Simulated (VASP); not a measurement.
**InGa3P4: single point with PBEsol**

InGa3P4:

```xyz
8
Lattice="2.9390 -2.9390 0.0000 0.0000 0.0000 5.8780 -5.4076 -5.4076 0.0000" Properties=species:S:1:pos:R:3 pbc="T T T"
In   -0.0736   -0.0736    5.8249
P    -4.0652   -4.0652    1.5523
P    -1.4895   -1.4895    1.5523
P    -1.3078   -4.2469    4.4790
P     1.3959   -1.5431    4.2637
Ga   -2.7774   -2.7774    0.0047
Ga   -2.6135   -5.5525    2.9175
Ga   -0.0023   -2.9413    2.9175
```

| Quantity | Value |
| --- | --- |
| Program | VASP 6.6.1 |
| Task | single point |
| Functional | PBEsol |
| Potentials or basis | VASP PAW PBE potentials, release 64 (In_d, P, Ga_d) |
| Cutoff | 400 eV |
| k mesh | 6 × 4 × 3 |
| Occupations | fermi-dirac, width 0.05 eV |
| Spin | no spin polarisation |

| Property | Result |
| --- | --- |
| Pressure | -5.8 GPa |
| Largest force | 0.011 eV/Å |
| Band gap on the k mesh | 0.22 eV |

Forces on the atoms (eV/Å):
```
In   0.000  0.000 -0.003
P    0.003  0.003 -0.002
P   -0.003 -0.003 -0.002
P    0.000  0.000  0.000
P    0.000  0.000 -0.010
Ga   0.000  0.000 -0.003
Ga  -0.002 -0.002  0.011
Ga   0.003  0.003  0.010
```

Stress tensor (GPa, compression positive):
```
-4.78  4.58  0.00
 4.58 -4.78  0.00
 0.00  0.00 -7.87
```

Levels at points of the mesh, in eV from the valence-band top:
| k point | band 34 | band 35 | band 36 | band 37 | band 38 | band 39 |
| --- | --- | --- | --- | --- | --- | --- |
| (0.00, 0.00, 0.00) | -0.63 | -0.50 | 0.00 | 0.22 | 0.97 | 1.93 |
| (0.50, 0.00, 0.00) | -2.68 | -1.13 | -0.73 | 1.24 | 1.28 | 1.30 |
| (0.00, 0.50, 0.00) | -1.43 | -1.18 | -1.02 | 0.46 | 0.64 | 1.70 |
| (0.50, 0.50, 0.00) | -1.42 | -1.07 | -0.67 | 1.04 | 1.21 | 3.58 |

Run time: 2.4 min on 1 thread of Intel Xeon 8481C, on a shared host, peak memory 0.31 GiB.

Caveat: the cell stands under tension; semilocal functionals underestimate gaps, and a narrow one can read as zero; the PAW data sets were made with another functional, which shifts forces and pressure a little; spin-orbit coupling is left out, which moves the levels of the heavy elements. A k mesh can miss the band edges.
